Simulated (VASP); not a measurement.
# Ti2SnTe3 (I4/mmm) in VASP: notebook

Runs on Ti2SnTe3. Level: PBE. Tasks: single point.

Everything below comes from runs of VASP 6.6.1. Logs are shortened: lines on timing, memory, paths and dates and some standing lists are left out, and cuts for length are marked.

## 1. The cell of the first run

It takes space group I4/mmm (No. 139, tetragonal). The conventional cell has a = 4.280 Å, b = 4.280 Å, c = 19.959 Å, α = 90.00°, β = 90.00°, γ = 90.00°. Within 3.6 Å of Ti (site symmetry -4m2) lie 4 Te at 2.75 Å and 4 Ti at 3.03 Å. Sn (site symmetry 4/mmm) has 6 Te at 3.03 to 3.26 Å within 4.0 Å. Te (site symmetry 4mm) has 4 Ti at 2.75 Å and 1 Sn at 3.26 Å within 3.6 Å. Within 4.0 Å of Te (site symmetry 4/mmm) lie 4 Sn at 3.03 Å.

The cell was generated, and may not be a known phase.

## 2. Single point, PBE

Contents of INCAR:

```
SYSTEM = Ti2SnTe3
PREC = Accurate
ENCUT = 520
EDIFF = 1E-6
ISMEAR = 0
SIGMA = 0.1
LREAL = .FALSE.
LASPH = .TRUE.
NELM = 60
ALGO = Normal
ISIF = 2
LWAVE = .FALSE.
LCHARG = .TRUE.
GGA = PE
LELF = .TRUE.
LVHAR = .TRUE.
NBANDS = 37
```

Contents of KPOINTS:

```
Automatic mesh
0
G
  12 12 12
  0 0 0
```

Contents of POSCAR:

```
Ti2SnTe3
1.0
   -2.1399323596      2.1399323596      9.9793031312
    2.1399323596     -2.1399323596      9.9793031312
    2.1399323596      2.1399323596     -9.9793031312
Ti Sn Te
2 1 3
Direct
    0.7500000000      0.2500000000      0.5000000000
    0.2500000000      0.7500000000      0.5000000000
    0.5000000000      0.5000000000      0.0000000000
    0.6633029004      0.6633029004      0.0000000000
    0.3366970996      0.3366970996      0.0000000000
    0.0000000000      0.0000000000      0.0000000000
```

Potentials or basis: VASP PAW PBE potentials, release 64 (Ti_sv, Sn_d, Te).

Command:

```sh
cat potpaw_PBE.64/Ti_sv/POTCAR potpaw_PBE.64/Sn_d/POTCAR potpaw_PBE.64/Te/POTCAR > POTCAR
mpirun -np 1 vasp_std > vasp.out
```

OUTCAR:

```text
SYSTEM = Ti2SnTe3
   PREC = Accurate
   ENCUT = 520
   EDIFF = 1E-6
   ISMEAR = 0
   LREAL = .FALSE.
   LASPH = .TRUE.
   NELM = 60
   ISIF = 2
   GGA = PE

 ion  position               nearest neighbor table
   1  0.750  0.250  0.500-   5 2.75   4 2.75   5 2.75   4 2.75
   2  0.250  0.750  0.500-   5 2.75   4 2.75   5 2.75   4 2.75
   3  0.500  0.500  0.000-   6 3.03   6 3.03   6 3.03   6 3.03   5 3.26   4 3.26
   4  0.663  0.663  0.000-   2 2.75   1 2.75   1 2.75   2 2.75   3 3.26
   5  0.337  0.337  0.000-   1 2.75   2 2.75   2 2.75   1 2.75   3 3.26
   6  0.000  0.000  0.000-   3 3.03   3 3.03   3 3.03   3 3.03

  LATTYP: Found a body centered tetragonal cell.
 ALAT       =     4.2798647192
 C/A-ratio  =     4.6633731606

  Lattice vectors:

 A1 = (  -2.1399323596,   2.1399323596,   9.9793031312)
 A2 = (   2.1399323596,  -2.1399323596,   9.9793031312)
 A3 = (   2.1399323596,   2.1399323596,  -9.9793031312)

Analysis of symmetry for initial positions (statically):
=====================================================================
 Subroutine PRICEL returns:
 Original cell was already a primitive cell.

 Routine SETGRP: Setting up the symmetry group for a
 body centered tetragonal supercell.

 Subroutine GETGRP returns: Found 16 space group operations
 (whereof 16 operations were pure point group operations)
 out of a pool of 16 trial point group operations.

The static configuration has the point symmetry D_4h.

Analysis of symmetry for dynamics (positions and initial velocities):
=====================================================================
 Subroutine PRICEL returns:
 Original cell was already a primitive cell.

 Routine SETGRP: Setting up the symmetry group for a
 body centered tetragonal supercell.

 Subroutine GETGRP returns: Found 16 space group operations
 (whereof 16 operations were pure point group operations)
 out of a pool of 16 trial point group operations.

The dynamic configuration has the point symmetry D_4h.

 Subroutine INISYM returns: Found 16 space group operations
 (whereof 16 operations are pure point group operations),
 and found     1 'primitive' translations

----------------------------------------------------------------------------------------

                                     Primitive cell

  volume of cell :     182.7933

  direct lattice vectors                    reciprocal lattice vectors
    -2.139932360  2.139932360  9.979303131     0.000000000  0.233652245  0.050103699
     2.139932360 -2.139932360  9.979303131     0.233652245  0.000000000  0.050103699
     2.139932360  2.139932360 -9.979303131     0.233652245  0.233652245  0.000000000

  length of vectors
    10.428092443 10.428092443 10.428092443     0.238963914  0.238963914  0.330434174

  position of ions in fractional coordinates (direct lattice)
     0.750000000  0.250000000  0.500000000
     0.250000000  0.750000000  0.500000000
     0.500000000  0.500000000  0.000000000
     0.663302900  0.663302900  0.000000000
     0.336697100  0.336697100  0.000000000
     0.000000000  0.000000000  0.000000000

  ion indices of the primitive-cell ions
   primitive index   ion index
                 1           1
                 2           2
                 3           3
                 4           4
                 5           5
                 6           6

----------------------------------------------------------------------------------------

 KPOINTS: Automatic mesh

Automatic generation of k-mesh.
 Grid dimensions read from file:
 generate k-points for:   12   12   12

 Generating k-lattice:

  Cartesian coordinates                     Fractional coordinates (reciprocal lattice)
     0.000000000  0.019471020  0.004175308     0.083333333  0.000000000 -0.000000000
     0.019471020  0.000000000  0.004175308     0.000000000  0.083333333 -0.000000000
     0.019471020  0.019471020  0.000000000     0.000000000  0.000000000  0.083333333

  Length of vectors
     0.019913660  0.019913660  0.027536181

  Shift w.r.t. Gamma in fractional coordinates (k-lattice)
     0.000000000  0.000000000  0.000000000

 Subroutine IBZKPT returns following result:
 ===========================================

 Found    163 irreducible k-points:

 Following reciprocal coordinates:
            Coordinates               Weight
  0.000000  0.000000  0.000000      1.000000
  0.083333 -0.000000  0.000000      8.000000
  0.166667  0.000000  0.000000      8.000000
  0.250000 -0.000000  0.000000      8.000000
  0.333333 -0.000000  0.000000      8.000000
  0.416667 -0.000000  0.000000      8.000000
[... 16 lines left out ...]
  0.500000  0.166667  0.000000     16.000000
 -0.416667  0.166667 -0.000000     16.000000
 [... further k-points ...]
   k-points           NKPTS =    163   k-points in BZ     NKDIM =    163   number of bands    NBANDS=     37
   number of dos      NEDOS =    301   number of ions     NIONS =      6
   total plane-waves  NPLWV = 512000
   dimension x,y,z NGX =    80 NGY =   80 NGZ =   80
   dimension x,y,z NGXF=   160 NGYF=  160 NGZF=  160
   ions per type =               2   1   3
   NGX,Y,Z   is equivalent  to a cutoff of  12.75, 12.75, 12.75 a.u.
   NGXF,Y,Z  is equivalent  to a cutoff of  25.51, 25.51, 25.51 a.u.
 SYSTEM =  Ti2SnTe3
   PREC   = accura    normal or accurate (medium, high low for compatibility)
   ISTART =      0    job   : 0-new  1-cont  2-samecut
   ICHARG =      2    charge: 1-file 2-atom 10-const
   ISPIN  =      1    spin polarized calculation?
   LNONCOLLINEAR =      F non collinear calculations
   LSORBIT =      F    spin-orbit coupling
   LASPH  =      T    aspherical Exc in radial PAW
   ENCUT  =  520.0 eV  38.22 Ry    6.18 a.u.  19.39 19.39 19.39*2*pi/ulx,y,z
   NELM   =     60;   NELMIN=  2; NELMDL= -5     # of ELM steps
   EDIFF  = 0.1E-05   stopping-criterion for ELM
   LREAL  =      F    real-space projection
   EDIFFG = 0.1E-04   stopping-criterion for IOM
   NSW    =      0    number of steps for IOM
   IBRION =     -1    ionic relax: 0-MD 1-quasi-New 2-CG
   NFREE  =      0    steps in history (QN), initial steepest desc. (CG)
   ISIF   =      2    stress and relaxation
   ISYM   =      2    0-nonsym 1-usesym 2-fastsym
   POTIM  = 0.5000    time-step for ionic-motion
   TEBEG  =    0.0;   TEEND  =   0.0 temperature during run
   PSTRESS=    0.0 pullay stress
   NELECT =      56.0000    total number of electrons
   NUPDOWN=      -1.0000    fix difference up-down
   EMIN   =  10.00;   EMAX   =-10.00  energy-range for DOS
   EFERMI =   0.00;   METHOD = LEGACY
   ISMEAR =     0;   SIGMA  =   0.10  broadening in eV -4-tet -1-fermi 0-gaus
   EFERMI_NEDOS =   21; number of points for ismear=-14 and -15
   IALGO  =     38    algorithm
   IMIX   =      4    mixing-type and parameters
     AMIX     =   0.40;   BMIX     =  1.00
     AMIX_MAG =   1.60;   BMIX_MAG =  1.00
  volume/ion in A,a.u.               =      30.47       205.59
  Fermi-wavevector in a.u.,A,eV,Ry     =   1.103615  2.085529 16.571420  1.217965
  Thomas-Fermi vector in A             =   2.240075
   LORBIT       =      0    0 simple, 1 ext, 2 COOP (PROOUT), +10 PAW based schemes
   GGA     = PE    functional components
   LHFCALC =     F    Hartree Fock is set to
   AEXX    =    0.0000 exact exchange contribution
   IVDW    =     0    specifies the selected vdW correction
   LEPSILON=     F    determine dielectric tensor
   LRPA    =     F    only Hartree local field effects (RPA)
 non-spin polarized calculation
 Gauss-broadening in eV      SIGMA  =   0.10
  energy-cutoff  :      520.00
  volume of cell :      182.79
 maximum number of plane-waves:      4970
 NGX is ok and might be reduce to    80

 number of electron      55.9999997 magnetization

 Free energy of the ion-electron system (eV)
  ---------------------------------------------------
  ext. energy  EPLUGINS =         0.00000000
  ---------------------------------------------------
  free energy    TOTEN  =       -30.88470948 eV

  energy without entropy =      -30.84597076  energy(sigma->0) =      -30.86534012

 E-fermi :   5.5248     XC(G=0):  -9.1421

 val. band max:        5.5246652808   @ k =  -0.4167   0.0833  -0.0000
 cond. band min:       5.5249059958   @ k =  -0.3333   0.3333   0.2500
 fundamental gap:      0.0002407149
 Fermi energy:         5.5247638542

 k-point     1 :       0.0000    0.0000    0.0000
  band No.  band energies     occupation
      1     -51.4629      2.00000
      2     -51.4116      2.00000
      3     -27.8956      2.00000
      4     -27.8330      2.00000
      5     -27.7581      2.00000
      6     -27.7581      2.00000
[... 29 lines left out ...]
     36       8.3098      0.00000
     37       8.6813      0.00000

 k-point     2 :       0.0833   -0.0000    0.0000
  band No.  band energies     occupation
      1     -51.4620      2.00000
      2     -51.4125      2.00000
      3     -27.8945      2.00000
      4     -27.8340      2.00000
      5     -27.7550      2.00000
      6     -27.7544      2.00000
[... 29 lines left out ...]
     36       8.4318      0.00000
     37       8.5884      0.00000

 k-point     3 :       0.1667    0.0000    0.0000
  band No.  band energies     occupation
      1     -51.4594      2.00000
      2     -51.4150      2.00000
      3     -27.8911      2.00000
      4     -27.8369      2.00000
      5     -27.7457      2.00000
      6     -27.7435      2.00000
[... 29 lines left out ...]
     36       8.3759      0.00000
     37       8.7312      0.00000

 k-point     4 :       0.2500   -0.0000    0.0000
  band No.  band energies     occupation
      1     -51.4553      2.00000
      2     -51.4190      2.00000
      3     -27.8858      2.00000
      4     -27.8415      2.00000
      5     -27.7305      2.00000
      6     -27.7262      2.00000
[... 29 lines left out ...]
     36       8.1677      0.00000
     37       8.7517      0.00000
[... 683 lines left out ...]
      1     -51.4427      2.00000
      2     -51.4312      2.00000
      3     -27.8698      2.00000
      4     -27.8557      2.00000
      5     -27.7458      2.00000
      6     -27.6971      2.00000
[... 29 lines left out ...]
     36       7.9570      0.00000
     37       8.2787      0.00000

 k-point    23 :       0.5000    0.1667    0.0000
  band No.  band energies     occupation
      1     -51.4370      2.00000
      2     -51.4370      2.00000
      3     -27.8626      2.00000
      4     -27.8626      2.00000
      5     -27.7242      2.00000
      6     -27.7242      2.00000
[... 29 lines left out ...]
     36       8.1215      0.00000
     37       8.3744      0.00000

 k-point    24 :      -0.4167    0.1667   -0.0000
  band No.  band energies     occupation
      1     -51.4427      2.00000
      2     -51.4312      2.00000
      3     -27.8698      2.00000
      4     -27.8557      2.00000
      5     -27.7458      2.00000
      6     -27.6971      2.00000
[... 29 lines left out ...]
     36       7.8747      0.00000
     37       8.4093      0.00000

 [... further k-points ...]

------------------------ aborting loop because EDIFF is reached ----------------------------------------

  FORCE on cell =-STRESS in cart. coord.  units (eV):
  Direction    XX          YY          ZZ          XY          YZ          ZX
  --------------------------------------------------------------------------------------
  -------------------------------------------------------------------------------------
  Total       -0.0061649     -0.0061649     -0.0043832      0.0000000     -0.0000000      0.0000000
  in kB       -0.0540349     -0.0540349     -0.0384184      0.0000000     -0.0000000      0.0000000
  external PRESSURE =      -0.0488294 kB  Pullay stress =       0.0000000 kB

 VOLUME and BASIS-vectors are now :
 -----------------------------------------------------------------------------
  energy-cutoff  :      520.00
  volume of cell :      182.79
      direct lattice vectors                 reciprocal lattice vectors
    -2.139932360  2.139932360  9.979303131     0.000000000  0.233652245  0.050103699
     2.139932360 -2.139932360  9.979303131     0.233652245  0.000000000  0.050103699
     2.139932360  2.139932360 -9.979303131     0.233652245  0.233652245  0.000000000

 POSITION                                       TOTAL-FORCE (eV/Angst)
 -----------------------------------------------------------------------------------
     -0.00000      2.13993      4.98965        -0.000000     -0.000000      0.000000
      2.13993     -0.00000      4.98965        -0.000000     -0.000000      0.000000
      0.00000      0.00000      9.97930        -0.000000     -0.000000      0.000000
      0.00000      0.00000     13.23860         0.000000      0.000000     -0.010263
      0.00000      0.00000      6.72000         0.000000      0.000000      0.010263
      0.00000      0.00000      0.00000        -0.000000     -0.000000      0.000000
 -----------------------------------------------------------------------------------
    total drift:                                0.000000     -0.000000      0.000000

  FREE ENERGIE OF THE ION-ELECTRON SYSTEM (eV)
  ---------------------------------------------------
  free  energy   TOTEN  =       -30.8847094848 eV

  energy  without entropy=      -30.8459707614  energy(sigma->0) =      -30.86534012
```

Wall time 54 min (1 thread of Intel Xeon 6975P-C (Granite Rapids), shared host); peak memory 1.6 GiB.

What came out:

| Property | Result |
| --- | --- |
| Free energy | -30.8847 eV |
| Pressure | 0.0 GPa |
| Largest force | 0.010 eV/Å |
| Band gap on the k mesh | zero (bands 28 and 29 overlap by 0.75 eV) |

Forces in eV/Å, atoms in the order of the input:
```
Ti   0.000  0.000  0.000
Ti   0.000  0.000  0.000
Sn   0.000  0.000  0.000
Te   0.000  0.000 -0.010
Te   0.000  0.000  0.010
Te   0.000  0.000  0.000
```

Caveat: spin-orbit coupling is left out, which moves the levels of the heavy elements.

## 3. Single point, PBE

INCAR is that of step 2.

KPOINTS is that of step 2.

POSCAR is that of step 2.

Potentials or basis: VASP PAW PBE potentials, release 64 (Ti_sv, Sn_d, Te).

Command:

```sh
cat potpaw_PBE.64/Ti_sv/POTCAR potpaw_PBE.64/Sn_d/POTCAR potpaw_PBE.64/Te/POTCAR > POTCAR
mpirun -np 1 vasp_std > vasp.out
```

Run time: 68 min. Hardware: 1 thread of AMD EPYC 9R45 (Zen 5), shared host; peak memory 1.6 GiB.

Results (log left out):

- Free energy: -30.8847 eV
- Pressure: 0.0 GPa
- Largest force: 0.010 eV/Å
- Band gap on the k mesh: zero (bands 28 and 29 overlap by 0.75 eV)

Forces in eV/Å, atoms in the order of the input:
```
Ti   0.000  0.000  0.000
Ti   0.000  0.000  0.000
Sn   0.000  0.000  0.000
Te   0.000  0.000 -0.010
Te   0.000  0.000  0.010
Te   0.000  0.000  0.000
```

Levels at points of the mesh, in eV from the Fermi level:
| k point | band 26 | band 27 | band 28 | band 29 | band 30 | band 31 |
| --- | --- | --- | --- | --- | --- | --- |
| (0.00, 0.00, 0.00) | -1.71 | -0.86 | 0.27 | 0.60 | 0.80 | 1.82 |
| (0.50, 0.00, 0.00) | -0.05 | 0.25 | 0.40 | 0.41 | 0.85 | 0.90 |
| (0.50, 0.50, 0.00) | -1.11 | -0.48 | -0.37 | -0.33 | -0.31 | 1.27 |
| (0.50, 0.50, 0.50) | -1.92 | -0.86 | 0.29 | 0.79 | 0.84 | 1.83 |

Caveat: spin-orbit coupling is left out, which moves the levels of the heavy elements.
